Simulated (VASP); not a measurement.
# In (P6/mmm) in VASP: further runs

Runs on In. Level: LDA. Tasks: relaxation of cell and atoms.

All numbers are computed with VASP 6.6.1; they aren't measurements. Logs are shortened: lines on timing, memory, paths and dates and some standing lists are left out, and cuts for length are marked.

### 1 The cell of the first run

It takes space group P6/mmm (No. 191, hexagonal). Conventional cell: a = 4.129 Å, b = 4.129 Å, c = 2.560 Å, α = 90.00°, β = 90.00°, γ = 120.00°. Within 3.4 Å of In (site symmetry 6/mmm) lie 14 In at 2.56 to 2.71 Å. Within 3.1 Å of In (site symmetry -6m2) lie 11 In at 2.38 to 2.71 Å.

This isn't the form of In at room conditions, which is tetragonal.

### 2 Relaxation of cell and atoms, LDA, target pressure 190 GPa, at which the enthalpy is minimised

Input file INCAR:

```
PREC = Accurate
ENCUT = 600
EDIFF = 1E-6
ISMEAR = -1
SIGMA = 0.05
LREAL = False
LASPH = True
NELM = 60
ALGO = Normal
ISIF = 3
LWAVE = False
LCHARG = False
IBRION = 2
NSW = 60
EDIFFG = -0.005
PSTRESS = 1900.0
```

Input file KPOINTS:

```
regular mesh
0
Gamma
  9 9 12
```

Input file POSCAR:

```
In
1.0
    4.1289746924      0.0000000000      0.0000000000
   -2.0644873462      3.5757969752      0.0000000000
    0.0000000000      0.0000000000      2.5599643093
In
3
Direct
    0.0000000000      0.0000000000      0.0000000000
    0.3333333333      0.6666666667      0.5000000000
    0.6666666667      0.3333333333      0.5000000000
```

Potentials or basis: VASP PAW LDA potentials, release 64 (In_d).

The run is started by

```sh
> cat potpaw_LDA.64/In_d/POTCAR > POTCAR
> mpirun -np 1 vasp_std > vasp.out
```

OUTCAR:

```text
PREC = Accurate
   ENCUT = 600
   EDIFF = 1E-6
   ISMEAR = -1
   LREAL = False
   LASPH = True
   NELM = 60
   ISIF = 3
   IBRION = 2
   NSW = 60
   EDIFFG = -0.005
   PSTRESS = 1900.0

 ion  position               nearest neighbor table
   1  0.000  0.000  0.000-   2 2.71   3 2.71   2 2.71   3 2.71   2 2.71   2 2.71   3 2.71   3 2.71
                             3 2.71   3 2.71   2 2.71   2 2.71
   2  0.333  0.667  0.500-   3 2.38   3 2.38   3 2.38   1 2.71   1 2.71   1 2.71   1 2.71   1 2.71
                             1 2.71   3 3.50   3 3.50   3 3.50   3 3.50   3 3.50   3 3.50
   3  0.667  0.333  0.500-   2 2.38   2 2.38   2 2.38   1 2.71   1 2.71   1 2.71   1 2.71   1 2.71
                             1 2.71   2 3.50   2 3.50   2 3.50   2 3.50   2 3.50   2 3.50

  LATTYP: Found a hexagonal cell.
 ALAT       =     4.1289746924
 C/A-ratio  =     0.6200000000

  Lattice vectors:

 A1 = (   4.1289746924,   0.0000000000,   0.0000000000)
 A2 = (  -2.0644873462,   3.5757969752,   0.0000000000)
 A3 = (   0.0000000000,   0.0000000000,   2.5599643093)

Analysis of symmetry for initial positions (statically):
=====================================================================
 Subroutine PRICEL returns:
 Original cell was already a primitive cell.

 Routine SETGRP: Setting up the symmetry group for a
 hexagonal supercell.

 Subroutine GETGRP returns: Found 24 space group operations
 (whereof 24 operations were pure point group operations)
 out of a pool of 24 trial point group operations.

The static configuration has the point symmetry D_6h.

Analysis of symmetry for dynamics (positions and initial velocities):
=====================================================================
 Subroutine PRICEL returns:
 Original cell was already a primitive cell.

 Routine SETGRP: Setting up the symmetry group for a
 hexagonal supercell.

 Subroutine GETGRP returns: Found 24 space group operations
 (whereof 24 operations were pure point group operations)
 out of a pool of 24 trial point group operations.

The dynamic configuration has the point symmetry D_6h.

 Subroutine INISYM returns: Found 24 space group operations
 (whereof 24 operations are pure point group operations),
 and found     1 'primitive' translations

----------------------------------------------------------------------------------------

                                     Primitive cell

  volume of cell :      37.7963

  direct lattice vectors                    reciprocal lattice vectors
     4.128974692  0.000000000  0.000000000     0.242190877  0.139828968  0.000000000
    -2.064487346  3.575796975  0.000000000     0.000000000  0.279657936  0.000000000
     0.000000000  0.000000000  2.559964309     0.000000000  0.000000000  0.390630446

  length of vectors
     4.128974692  4.128974692  2.559964309     0.279657936  0.279657936  0.390630446

  position of ions in fractional coordinates (direct lattice)
     0.000000000  0.000000000  0.000000000
     0.333333333  0.666666667  0.500000000
     0.666666667  0.333333333  0.500000000

  ion indices of the primitive-cell ions
   primitive index   ion index
                 1           1
                 2           2
                 3           3

----------------------------------------------------------------------------------------

 KPOINTS: regular mesh

Automatic generation of k-mesh.
 Grid dimensions read from file:
 generate k-points for:    9    9   12

 Generating k-lattice:

  Cartesian coordinates                     Fractional coordinates (reciprocal lattice)
     0.026910097  0.015536552  0.000000000     0.111111111 -0.000000000  0.000000000
     0.000000000  0.031073104  0.000000000     0.000000000  0.111111111  0.000000000
     0.000000000  0.000000000  0.032552537     0.000000000  0.000000000  0.083333333

  Length of vectors
     0.031073104  0.031073104  0.032552537

  Shift w.r.t. Gamma in fractional coordinates (k-lattice)
     0.000000000  0.000000000  0.000000000

 Subroutine IBZKPT returns following result:
 ===========================================

 Found     84 irreducible k-points:

 Following reciprocal coordinates:
            Coordinates               Weight
  0.000000  0.000000  0.000000      1.000000
  0.111111  0.000000  0.000000      6.000000
  0.222222  0.000000  0.000000      6.000000
  0.333333  0.000000  0.000000      6.000000
  0.444444  0.000000  0.000000      6.000000
  0.111111  0.111111  0.000000      6.000000
[... 16 lines left out ...]
  0.333333  0.222222  0.083333     24.000000
  0.333333  0.333333  0.083333      4.000000
 [... further k-points ...]
   k-points           NKPTS =     84   k-points in BZ     NKDIM =     84   number of bands    NBANDS=     23
   number of dos      NEDOS =    301   number of ions     NIONS =      3
   total plane-waves  NPLWV =  25920
   dimension x,y,z NGX =    36 NGY =   36 NGZ =   20
   dimension x,y,z NGXF=    72 NGYF=   72 NGZF=   40
   ions per type =               3
   NGX,Y,Z   is equivalent  to a cutoff of  14.49, 14.49, 12.99 a.u.
   NGXF,Y,Z  is equivalent  to a cutoff of  28.99, 28.99, 25.98 a.u.
 SYSTEM =  unknown system
   PREC   = accura    normal or accurate (medium, high low for compatibility)
   ISTART =      0    job   : 0-new  1-cont  2-samecut
   ICHARG =      2    charge: 1-file 2-atom 10-const
   ISPIN  =      1    spin polarized calculation?
   LNONCOLLINEAR =      F non collinear calculations
   LSORBIT =      F    spin-orbit coupling
   LASPH  =      T    aspherical Exc in radial PAW
   ENCUT  =  600.0 eV  44.10 Ry    6.64 a.u.   8.25  8.25  5.11*2*pi/ulx,y,z
   NELM   =     60;   NELMIN=  2; NELMDL= -5     # of ELM steps
   EDIFF  = 0.1E-05   stopping-criterion for ELM
   LREAL  =      F    real-space projection
   EDIFFG = -.5E-02   stopping-criterion for IOM
   NSW    =     60    number of steps for IOM
   IBRION =      2    ionic relax: 0-MD 1-quasi-New 2-CG
   NFREE  =      1    steps in history (QN), initial steepest desc. (CG)
   ISIF   =      3    stress and relaxation
   ISYM   =      2    0-nonsym 1-usesym 2-fastsym
   POTIM  = 0.5000    time-step for ionic-motion
   TEBEG  =    0.0;   TEEND  =   0.0 temperature during run
   PSTRESS= 1900.0 pullay stress
   NELECT =      39.0000    total number of electrons
   NUPDOWN=      -1.0000    fix difference up-down
   EMIN   =  10.00;   EMAX   =-10.00  energy-range for DOS
   EFERMI =   0.00;   METHOD = LEGACY
   ISMEAR =    -1;   SIGMA  =   0.05  broadening in eV -4-tet -1-fermi 0-gaus
   EFERMI_NEDOS =   21; number of points for ismear=-14 and -15
   IALGO  =     38    algorithm
   IMIX   =      4    mixing-type and parameters
     AMIX     =   0.40;   BMIX     =  1.00
     AMIX_MAG =   1.60;   BMIX_MAG =  1.00
  volume/ion in A,a.u.               =      12.60        85.02
  Fermi-wavevector in a.u.,A,eV,Ry     =   1.654297  3.126167 37.235026  2.736697
  Thomas-Fermi vector in A             =   2.742588
   LORBIT       =      0    0 simple, 1 ext, 2 COOP (PROOUT), +10 PAW based schemes
   GGA     = CA    functional components
   LHFCALC =     F    Hartree Fock is set to
   AEXX    =    0.0000 exact exchange contribution
   IVDW    =     0    specifies the selected vdW correction
   LEPSILON=     F    determine dielectric tensor
   LRPA    =     F    only Hartree local field effects (RPA)
 conjugate gradient relaxation of ions
 non-spin polarized calculation
  energy-cutoff  :      600.00
  volume of cell :       37.80
 maximum number of plane-waves:      1290
 NGX is ok and might be reduce to    36

--------------------------------------- Ionic step        1  -------------------------------------------

 number of electron      38.9999984 magnetization

 Free energy of the ion-electron system (eV)
  ---------------------------------------------------
  ext. energy  EPLUGINS =         0.00000000
  ---------------------------------------------------
  free energy    TOTEN  =         1.78705435 eV

  energy without entropy =        1.79858229  energy(sigma->0) =        1.79281832

------------------------ aborting loop because EDIFF is reached ----------------------------------------

  FORCE on cell =-STRESS in cart. coord.  units (eV):
  Direction    XX          YY          ZZ          XY          YZ          ZX
  --------------------------------------------------------------------------------------
  -------------------------------------------------------------------------------------
  Total       47.2593825     47.2593825     42.5393274      0.0000000      0.0000000      0.0000000
  in kB     2003.3168373   2003.3168373   1803.2345408      0.0000000      0.0000000      0.0000000
  external PRESSURE =      36.6227384 kB  Pullay stress =    1900.0000000 kB
[... 96 lines left out ...]
  FREE ENERGIE OF THE ION-ELECTRON SYSTEM (eV)
  ---------------------------------------------------
  free  energy   TOTEN  =         1.0587133926 eV

  energy  without entropy=        1.0669951352  energy(sigma->0) =        1.06285426

  enthalpy is  TOTEN    =        46.5653530790 eV   P V=       45.5066396865

[... ionic steps 4 to 12 ...]

--------------------------------------- Ionic step       13  -------------------------------------------

 number of electron      39.0000019 magnetization

------------------------ aborting loop because EDIFF is reached ----------------------------------------

  FORCE on cell =-STRESS in cart. coord.  units (eV):
  Direction    XX          YY          ZZ          XY          YZ          ZX
  --------------------------------------------------------------------------------------
  -------------------------------------------------------------------------------------
  Total       45.0063918     45.0063918     45.0215786      0.0000000     -0.0000000      0.0000000
  in kB     1899.3569004   1899.3569004   1899.9978135      0.0000000     -0.0000000      0.0000000
  external PRESSURE =      -0.4294619 kB  Pullay stress =    1900.0000000 kB
[... 63 lines left out ...]
  enthalpy is  TOTEN    =        46.5525206859 eV   P V=       45.0073677546

--------------------------------------- Ionic step       15  -------------------------------------------

 number of electron      39.0000019 magnetization

 Free energy of the ion-electron system (eV)
  ---------------------------------------------------
  ext. energy  EPLUGINS =         0.00000000
  ---------------------------------------------------
  free energy    TOTEN  =         1.53442898 eV

  energy without entropy =        1.54359716  energy(sigma->0) =        1.53901307

 E-fermi :  20.0585     XC(G=0): -14.4932

 val. band max:       20.0474786637   @ k =   0.4444   0.1111   0.3333
 cond. band min:      20.0660111544   @ k =   0.1111   0.0000   0.4167
 fundamental gap:      0.0185324907
 Fermi energy:        20.0584841806

 k-point     1 :       0.0000    0.0000    0.0000
  band No.  band energies     occupation
      1       0.9880      2.00000
      2       2.1927      2.00000
      3       2.2389      2.00000
      4       2.5328      2.00000
      5       2.5328      2.00000
      6       2.8207      2.00000
[... 613 lines left out ...]
     22      29.6083      0.00000
     23      29.6083      0.00000

 [... further k-points ...]

------------------------ aborting loop because EDIFF is reached ----------------------------------------

  FORCE on cell =-STRESS in cart. coord.  units (eV):
  Direction    XX          YY          ZZ          XY          YZ          ZX
  --------------------------------------------------------------------------------------
  -------------------------------------------------------------------------------------
  Total       45.0142061     45.0142061     45.0104677      0.0000000      0.0000000     -0.0000000
  in kB     1899.8362272   1899.8362272   1899.6784439      0.0000000      0.0000000     -0.0000000
  external PRESSURE =      -0.2163672 kB  Pullay stress =    1900.0000000 kB
[... 18 lines left out ...]
  FREE ENERGIE OF THE ION-ELECTRON SYSTEM (eV)
  ---------------------------------------------------
  free  energy   TOTEN  =         1.5344289789 eV

  energy  without entropy=        1.5435971557  energy(sigma->0) =        1.53901307

  enthalpy is  TOTEN    =        46.5525155173 eV   P V=       45.0180865384

 reached required accuracy - stopping structural energy minimisation
```

It took 7.3 min on 1 thread of Intel Xeon 8481C, shared host; peak memory 0.21 GiB.

What came out:

* Free energy: 1.5344 eV
* Relaxed volume: 12.65 Å³/atom
* Relaxed cell: a = 4.187 Å, b = 4.187 Å, c = 2.500 Å, α = 90.00°, β = 90.00°, γ = 120.00°
* Space group after relaxing (to 0.1 Å): P6/mmm (No. 191)
* Energy change on relaxing (the run minimises the enthalpy): -84.2 meV/atom
* Ionic steps: 15
* Pressure after relaxing: 190.0 GPa

Step by step:
```tsv
step	energy change (eV)	largest force (eV/Å)	pressure (GPa)	volume (Å³)
1	0.0000	0.0000	193.66	37.80
2	-1.7093	0.0000	165.64	39.32
3	-0.7283	0.0000	181.96	38.37
4	-0.6403	0.0000	183.34	38.30
5	1.7132	0.0000	223.49	36.48
6	-0.2169	0.0000	190.62	37.93
7	-0.2082	0.0000	190.75	37.92
8	-0.3165	0.0000	188.96	38.02
9	-0.2542	0.0000	189.95	37.96
10	-0.2551	0.0000	189.97	37.96
11	-0.2860	0.0000	189.44	37.99
12	-0.2574	0.0000	189.91	37.97
13	-0.2562	0.0000	189.96	37.96
14	-0.2419	0.0000	190.19	37.95
15	-0.2526	0.0000	189.98	37.96
```

Final structure:
```cif
data_structure
_symmetry_space_group_name_H-M 'P 1'
_symmetry_Int_Tables_number 1
_cell_length_a 4.1873
_cell_length_b 4.1873
_cell_length_c 2.5000
_cell_angle_alpha 90.000
_cell_angle_beta 90.000
_cell_angle_gamma 120.000
_cell_volume 37.96
loop_
_atom_site_label
_atom_site_type_symbol
_atom_site_fract_x
_atom_site_fract_y
_atom_site_fract_z
_atom_site_occupancy
In1 In 0.00000 0.00000 0.00000 1
In2 In 0.33333 0.66667 0.50000 1
In3 In 0.66667 0.33333 0.50000 1
```

Caveat: the cell is relaxed towards a set pressure, so the run minimises the enthalpy, not the energy; the highest band is partly filled, so the run has too few bands; spin-orbit coupling is left out, which moves the levels of the heavy elements.

### 3 Relaxation of cell and atoms, LDA, target pressure 190 GPa, at which the enthalpy is minimised

INCAR: that of step 2 with these lines changed.

```diff
@@ -13,3 +13,3 @@
 IBRION = 2
-NSW = 60
+NSW = 32
 EDIFFG = -0.005
```

Input file KPOINTS:

```
Automatic mesh
0
Gamma
  9 9 12
```

Input file POSCAR:

```
In
1.0
    4.1831610166      0.0000000000      0.0000000000
   -2.0915805083      3.6227237085      0.0000000000
    0.0000000000      0.0000000000      2.4974914651
In
3
Direct
    0.0000000000      0.0000000000      0.0000000000
    0.3333333333      0.6666666667      0.5000000000
    0.6666666667      0.3333333333      0.5000000000
```

Potentials or basis: VASP PAW LDA potentials, release 64 (In_d).

The run is started by

```sh
> cat potpaw_LDA.64/In_d/POTCAR > POTCAR
> mpirun -np 1 vasp_std > vasp.out
```

Run time: 2.4 min. Hardware: 1 thread of Intel Xeon 8481C, shared host; peak memory 0.2 GiB.

The run converged. Its results:

```yaml
Free_energy: 1.5325 eV
Relaxed_volume: 12.65 Å³/atom
Relaxed_cell: a = 4.187 Å, b = 4.187 Å, c = 2.500 Å, α = 90.00°, β = 90.00°, γ = 120.00°
Space_group_after_relaxing_to_0.1_Å: P6/mmm (No. 191)
Energy_change_on_relaxing_the_run_minimises_the_enthalpy: -45.7 meV/atom
Ionic_steps: 4
Pressure_after_relaxing: 190.0 GPa
```

Step by step:
| step | energy change (eV) | largest force (eV/Å) | pressure (GPa) | volume (Å³) |
| --- | --- | --- | --- | --- |
| 1 | 0.0000 | 0.0000 | 192.39 | 37.85 |
| 2 | -1.1820 | 0.0000 | 172.40 | 38.89 |
| 3 | -0.1410 | 0.0000 | 189.93 | 37.97 |
| 4 | -0.1372 | 0.0000 | 189.99 | 37.96 |

Final structure:
```yaml
crystal:
  lattice:
    - [4.18739, 0.00000, 0.00000]
    - [-2.09370, 3.62639, 0.00000]
    - [0.00000, 0.00000, 2.50002]
  atoms:
    - { symbol: In, position: [0.00000, 0.00000, 0.00000] }
    - { symbol: In, position: [0.33333, 0.66667, 0.50000] }
    - { symbol: In, position: [0.66667, 0.33333, 0.50000] }
```

Levels at points of the mesh, in eV from the Fermi level:
```
           k point  band 17  band 18  band 19  band 20  band 21  band 22
(0.00, 0.00, 0.00)    -3.01    -3.01    -2.95    -2.95    -2.10    -1.82
(0.00, 0.00, 0.50)    -8.82     0.66     1.00     1.00     1.90     2.35
```

Caveat: the cell is relaxed towards a set pressure, so the run minimises the enthalpy, not the energy; the highest band is partly filled, so the run has too few bands; spin-orbit coupling is left out, which moves the levels of the heavy elements.
